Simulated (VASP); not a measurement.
CaSe:

```xyz
2
Lattice="0.0000 -2.9560 -2.9560 2.9560 0.0000 -2.9560 2.9560 -2.9560 0.0000" Properties=species:S:1:pos:R:3 pbc="T T T"
Ca    0.0000    0.0000    0.0000
Se    2.9560   -2.9560   -2.9560
```

| Quantity | Value |
| --- | --- |
| Program | VASP 6.6.1 |
| Task | relaxation of cell and atoms |
| Functional | RPBE |
| Potentials or basis | VASP PAW PBE potentials, release 64 (Ca_sv, Se) |
| Cutoff | 500 eV |
| k mesh | 8 × 8 × 8 |
| Occupations | gaussian, width 0.02 eV |
| Spin | no spin polarisation |

At the start: pressure 3.3 GPa; volume 25.83 Å³/atom.

Task: How do energy, volume and symmetry change on relaxing?

Result: Over 3 steps the energy falls by 17.7 meV/atom and the volume is 27.62 Å³/atom (+6.9 %); space group Fm-3m (No. 225, to 0.1 Å) before and after.

The path:
| step | energy change (eV) | largest force (eV/Å) | pressure (GPa) | volume (Å³) |
| --- | --- | --- | --- | --- |
| 1 | 0.0000 | 0.0000 | 3.34 | 51.66 |
| 2 | -0.0346 | 0.0000 | -0.41 | 55.79 |
| 3 | -0.0353 | 0.0000 | 0.01 | 55.24 |

Final structure:
```
Ca Se
1.0
     0.00000   -3.02279   -3.02279
     3.02279    0.00000   -3.02279
     3.02279   -3.02279    0.00000
Ca Se
1 1
Direct
  0.00000 0.00000 0.00000
  0.50000 0.50000 0.50000
```

Caveat: the PAW data sets were made with another functional, which shifts forces and pressure a little.

The RPBE cell relaxation behind this (2 atoms in its input) took 23 s of wall time on one MPI rank of AMD EPYC 9R45 (Zen 5). Command: `mpirun -np 1 vasp_std > vasp.out`. The host was shared with other jobs.
